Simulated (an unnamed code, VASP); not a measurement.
## Hg: VASP beside the unnamed code

Contents of POSCAR:

```
Hg
1.0
    3.2208396983      0.0000000000      0.0000000000
   -1.6104198491      2.7893290002      0.0000000000
    0.0000000000      0.0000000000     11.0601146744
Hg
4
Direct
    0.0000000000      0.0000000000      0.0000000000
    0.3333333333      0.6666666667      0.2500000000
    0.0000000000      0.0000000000      0.5000000000
    0.6666666667      0.3333333333      0.7500000000
```

INCAR.step1

```
SYSTEM = Hg
ALGO     = Normal         ! electronic algorithm
EDIFF    = 1E-5           ! SCF threshold, eV
ENCUT    = 520            ! plane-wave cutoff, eV
GGA      = PE             ! functional
ISIF     = 2              ! what is computed and relaxed
ISMEAR   = -1             ! smearing method
KPAR     = 4            
LASPH    = .TRUE.         ! aspherical terms in the spheres
LCHARG   = .FALSE.        ! write CHGCAR
LREAL    = .FALSE.        ! projectors in reciprocal space
LWAVE    = .TRUE.         ! write WAVECAR
NBANDS   = 32             ! bands
NELM     = 100            ! most SCF steps
PREC     = Accurate       ! precision mode
SIGMA    = 0.02           ! smearing width, eV
```

INCAR.step2

```
SYSTEM = Hg
AEXX     = 1.0            ! exact-exchange fraction
AGGAC    = 1.0          
ALDAC    = 1.0          
ALGO     = Normal         ! electronic algorithm
EDIFF    = 1E-6           ! SCF threshold, eV
ENCUT    = 520            ! plane-wave cutoff, eV
GGA      = PE             ! functional
HFSCREEN = 0.5            ! screening, 1/A
ISIF     = 2              ! what is computed and relaxed
ISMEAR   = -1             ! smearing method
ISTART   = 1            
KPAR     = 4            
LASPH    = .TRUE.         ! aspherical terms in the spheres
LCHARG   = .FALSE.        ! write CHGCAR
LHFCALC  = .TRUE.         ! exact exchange
LREAL    = .FALSE.        ! projectors in reciprocal space
LWAVE    = .FALSE.        ! write WAVECAR
NBANDS   = 32             ! bands
NELM     = 100            ! most SCF steps
PREC     = Accurate       ! precision mode
PRECFOCK = Normal       
SIGMA    = 0.02           ! smearing width, eV
```

File KPOINTS:

```
k-points
0
G
  6 6 2
  0 0 0
```

Input for the unnamed code:

```yaml
crystal:
  lattice:
    - [3.2208396983, 0.0, 0.0]
    - [-1.6104198491, 2.7893290002, 0.0]
    - [0.0, 0.0, 11.0601146744]
  atoms:
    - { symbol: Hg, position: [0.0, 0.0, 0.0] }
    - { symbol: Hg, position: [0.3333333333, 0.6666666667, 0.25] }
    - { symbol: Hg, position: [0.0, 0.0, 0.5] }
    - { symbol: Hg, position: [0.6666666667, 0.3333333333, 0.75] }
kpoints:
  mp_grid: { grid: [6, 6, 2] }
hamiltonian:
  xc: { exchange: pbe, correlation: pbe, exx: { coeff: 1.0, omega: 0.5 } }
scf:
  occupations: { method: fermi_dirac, width: 0.02 }
  n_extra_bands: 5
output:
  forces: true
  stress: true
  eigenvalues: true
```

Alike in both runs: task single point; functional PBE-based screened hybrid with a share of 1.0 of exact exchange and HFSCREEN = 0.5; k mesh 6 × 6 × 2; occupations fermi-dirac, width 0.02 eV; no spin polarisation.

|  | VASP | unnamed code |
| --- | --- | --- |
| version | VASP 6.6.1 | unnamed code |
| potentials or method | VASP PAW PBE potentials, release 64 (Hg) | plane waves |
| plane-wave cutoff (eV) | 520 | 420 |
| valence electrons in the cell | 48 | 80 |

```tsv
	VASP	unnamed code	unnamed code less VASP
pressure (GPa)	-0.5	-0.9	-0.39
traceless stress, the component that is largest in VASP (GPa)	2.86	2.93	+0.069
```

VASP's potentials were made for PBE, not for PBE-based screened hybrid. VASP's potentials hold 48 valence electrons a cell and the unnamed code's 80, so a difference there can come from the potentials and not from the codes. The unnamed code's warnings: filled band counts differ across k points, stress exchange threshold loose, stress scf threshold loose.

The k mesh is coarse, so the values compare programs but aren't converged. Spin-orbit coupling is off throughout.

Time and hardware:

|  | VASP | unnamed code |
| --- | --- | --- |
| wall time | not given | 54 s |
| run on | 4 cores (one MPI rank each) | 4 threads |
| processor | AMD EPYC 7R43 (Zen 3) | Arm Neoverse N1 |
| launch command | `mpirun -np 4 vasp_std > vasp.out` | `dft run input.yaml --threads 4 --pin off --max-ram 4608MiB --backend cpu --events-out ev --progress --plain --runs-dir out` |

Each time is that of a single run on a shared host, so it is rough. A run may also have computed things that aren't shown. The unnamed code was a development build. These times show the scale of the cost.
